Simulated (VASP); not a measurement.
Input of a VASP 6.6.1 run:

Contents of INCAR:

```
SYSTEM = Ag
ALGO     = Normal         ! electronic algorithm
EDIFF    = 1E-6           ! SCF threshold, eV
ENCUT    = 500            ! plane-wave cutoff, eV
GGA      = PS             ! functional
GGA_COMPAT= .False.      
ISIF     = 2              ! what is computed and relaxed
ISMEAR   = 0              ! smearing method
LASPH    = .True.         ! aspherical terms in the spheres
LCHARG   = .False.        ! write CHGCAR
LREAL    = .False.        ! projectors in reciprocal space
LWAVE    = .False.        ! write WAVECAR
NBANDS   = 18             ! bands
NELM     = 120            ! most SCF steps
PREC     = Accurate       ! precision mode
SIGMA    = 0.1            ! smearing width, eV
```

KPOINTS

```
k-points
0
Gamma
  6 6 4
  0 0 0
```

Contents of POSCAR:

```
Ag
1.0
    2.9299980804      0.0000000000      0.0000000000
   -1.4649990402      2.5374527707      0.0000000000
    0.0000000000      0.0000000000      4.7900000000
Ag
2
Direct
    0.3333333333      0.6666666667      0.2500000000
    0.6666666667      0.3333333333      0.7500000000
```

Potentials or basis: VASP PAW PBE potentials, release 64 (Ag).

The run is started by

```sh
$ cat potpaw_PBE.64/Ag/POTCAR > POTCAR
$ mpirun -np 1 vasp_std > vasp.out
```

**Question.** Predict the band gap on the k mesh.

**Answer.** Zero (bands 11 and 12 overlap by 7.26 eV).

**Question.** What does it give for the pressure?

**Answer.** -5.8 GPa.

Stress tensor (GPa, compression positive):
```
-4.82  0.00  0.00
 0.00 -4.82  0.00
 0.00  0.00 -7.71
```

Caveat: the k points lie up to 0.41 Å⁻¹ apart, too coarse for converged energies and pressures of a metal; the PAW data sets were made with another functional, which shifts forces and pressure a little.

The PBEsol single point behind this (2 atoms in its input) took 15 s (wall time) on one MPI rank of Intel Xeon 8481C. The host was shared with other jobs.
